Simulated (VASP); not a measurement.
The system is HgTe.

```
Hg Te
1.0
     4.64244    0.00600   -0.00079
    -2.31603    3.97189   -0.01288
    -0.00177   -0.03433   10.34840
Hg Te
3 3
Direct
  0.29206 0.28048 0.99477
  0.99329 0.68827 0.65326
  0.72694 0.97788 0.33837
  0.48695 0.47550 0.47800
  0.99824 0.51832 0.17566
  0.49915 0.98264 0.83729
```

Base run:

- Program: VASP 6.6.1
- Functional: r2SCAN
- Potentials or basis: VASP PAW PBE potentials, release 64 (Hg, Te)
- Cutoff: 520 eV
- k mesh: 4 × 4 × 2
- Occupations: gaussian, width 0.02 eV
- Spin: no spin polarisation

Its results: band gap on the k mesh 0.59 eV, indirect (least direct gap 1.21 eV); pressure 2.4 GPa; largest force 2.683 eV/Å.

Problem. After a change of settings the same cell gave: band gap on the k mesh 1.00 eV; pressure 20.1 GPa; largest force 2.976 eV/Å. Which change was it?
A. k mesh from 4 × 4 × 2 to 2 × 2 × 1; further incar settings from ALGO = Normal; EDIFF = 1e-06; NBANDS = 36 to ALGO = Normal; EDIFF = 1e-07; NBANDS = 36
B. k mesh from 4 × 4 × 2 to 6 × 6 × 2; further incar settings from ALGO = Normal; EDIFF = 1e-06; NBANDS = 36 to ALGO = Normal; EDIFF = 1e-07; NBANDS = 36
C. k mesh from 4 × 4 × 2 to 1 × 1 × 1

Solution. C.

Caveats: some runs use coarse meshes; the PAW data sets were made with another functional, which shifts forces and pressure a little; spin-orbit coupling is left out, which moves the levels of the heavy elements.

Cost: 4 timed runs behind this (r2SCAN single point; inputs of 6 atoms) took 80 s to 17 min of wall time each, on one MPI rank of various AMD EPYC and Intel Xeon processors. Launch command of the longest: `mpirun -np 1 vasp_std > vasp.out`. The hosts were shared with other jobs, which can slow a run.
